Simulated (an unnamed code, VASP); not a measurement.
Two plane-wave programs on N

```
CELL_PARAMETERS angstrom
4.36924 0.00000 0.00000
-2.18462 3.78388 0.00000
0.00000 0.00000 7.42382
ATOMIC_POSITIONS crystal
N 0.33333 0.66667 0.32409
N 0.33333 0.66667 0.17591
N 0.66667 0.33333 0.82409
N 0.66667 0.33333 0.67591
```

Alike in both runs: functional PBEsol; k mesh 6 × 6 × 4; occupations gaussian, width 0.02 eV; no spin polarisation.

The unnamed code relaxed the structure, and its values are those at the end. VASP's run is a single point on that final structure, the one shown.

|  | VASP | unnamed code |
| --- | --- | --- |
| version | VASP 6.6.1 | unnamed code |
| potentials or method | VASP PAW PBE potentials, release 64 (N) | scalar-relativistic, plane waves, PAW |
| plane-wave cutoff (eV) | 520 | 420 |
| valence electrons in the cell | 20 | 20 |

|  | VASP | unnamed code | unnamed code less VASP |
| --- | --- | --- | --- |
| gap on the k mesh at the Fermi level (eV) | 7.36 | 7.40 | +0.046 |
| least direct gap on the mesh (eV) | 7.56 | 7.60 | +0.044 |
| pressure (GPa) | 1.6 | 0.0 | -1.61 |
| rms of the force components (eV/Å) | 1.080 | 0.001 | -1.0793 |

VASP's potentials were made for PBE, not for PBEsol.

Noted on VASP's run: the standard files for N, O and F lose accuracy on very short bonds.
